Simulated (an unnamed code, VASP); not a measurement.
Two plane-wave programs on CaSn2Se3

File POSCAR:

```
CaSn2Se3
1.0
   -2.0988396208      2.0988396208      8.9425399129
    2.0988396208     -2.0988396208      8.9425399129
    2.0988396208      2.0988396208     -8.9425399129
Sn Se Ca
2 3 1
Direct
    0.8346029472      0.8346029472      0.0000000000
    0.1653970528      0.1653970528      0.0000000000
    0.6647336449      0.6647336449      0.0000000000
    0.0000000000      0.0000000000      0.0000000000
    0.3352663551      0.3352663551      0.0000000000
    0.5000000000      0.5000000000      0.0000000000
```

File INCAR.step1:

```
SYSTEM = CaSn2Se3
PREC = Accurate ; ENCUT = 520
ISMEAR = 0 ; SIGMA = 0.01
LREAL = .FALSE. ; LASPH = .TRUE.
NELM = 80 ; NBANDS = 37
GGA = PE ; ALGO = Normal
EDIFF = 1E-4 ; LWAVE = .TRUE.
LCHARG = .FALSE.
```

File INCAR.step2:

```
SYSTEM = CaSn2Se3
PREC = Accurate ; ENCUT = 520
EDIFF = 1E-7 ; ISMEAR = 0
SIGMA = 0.01 ; LREAL = .FALSE.
LASPH = .TRUE. ; NELM = 80
ALGO = Normal ; ISIF = 2
LWAVE = .FALSE. ; LCHARG = .TRUE.
METAGGA = R2SCAN ; LMIXTAU = .TRUE.
LELF = .TRUE. ; LVHAR = .TRUE.
NBANDS = 37 ; ISTART = 1
```

Contents of KPOINTS:

```
regular mesh
0
G
  8 8 8
  0 0 0
```

Input for the unnamed code:

```yaml
crystal:
  lattice:
    - [-2.0988396208, 2.0988396208, 8.9425399129]
    - [2.0988396208, -2.0988396208, 8.9425399129]
    - [2.0988396208, 2.0988396208, -8.9425399129]
  atoms:
    - { symbol: Sn, position: [0.8346029472, 0.8346029472, 0.0] }
    - { symbol: Se, position: [0.6647336449, 0.6647336449, 0.0] }
    - { symbol: Sn, position: [0.1653970528, 0.1653970528, 0.0] }
    - { symbol: Se, position: [0.0, 0.0, 0.0] }
    - { symbol: Ca, position: [0.5, 0.5, 0.0] }
    - { symbol: Se, position: [0.3352663551, 0.3352663551, 0.0] }
kpoints:
  mp_grid: { grid: [8, 8, 8] }
hamiltonian:
  xc: r2scan
scf:
  occupations: { method: fixed }
  n_extra_bands: 5
output:
  forces: true
  stress: true
  eigenvalues: true
```

Alike in both runs: task single point; functional r2SCAN; k mesh 8 × 8 × 8; no spin polarisation.

```csv
,VASP,unnamed code
version,VASP 6.6.1,unnamed code
potentials or method,"VASP PAW PBE potentials, release 64 (Sn_d, Se, Ca_sv)","plane waves, PAW"
plane-wave cutoff (eV),520,500
occupations,"gaussian, width 0.01 eV",fixed
valence electrons in the cell,56,86
```

VASP gave:

| Property | Result |
| --- | --- |
| gap on the k mesh at the Fermi level (eV) | 0.45 |
| pressure (GPa) | 1.8 |
| rms of the force components (eV/Å) | 0.010 |

Task: What did the unnamed code give for the same quantities?

Result: gap on the k mesh at the Fermi level (eV): 0.45; pressure (GPa): 1.7; rms of the force components (eV/Å): 0.007.

VASP's potentials were made for PBE, not for r2SCAN. VASP's potentials hold 56 valence electrons a cell and the unnamed code's 86, so a difference there can come from the potentials and not from the codes.

How long it took:

- unnamed code: 23 s of wall time on 2 threads of an Arm Neoverse V2, started by `dft run input.yaml --threads 2 --pin off --max-ram 3686MiB --backend cpu --events-out ev --progress --plain --runs-dir out`.

Each run was timed once on a host shared with other jobs, which can slow it. A run may also have computed things that aren't shown. The unnamed code was a development build.
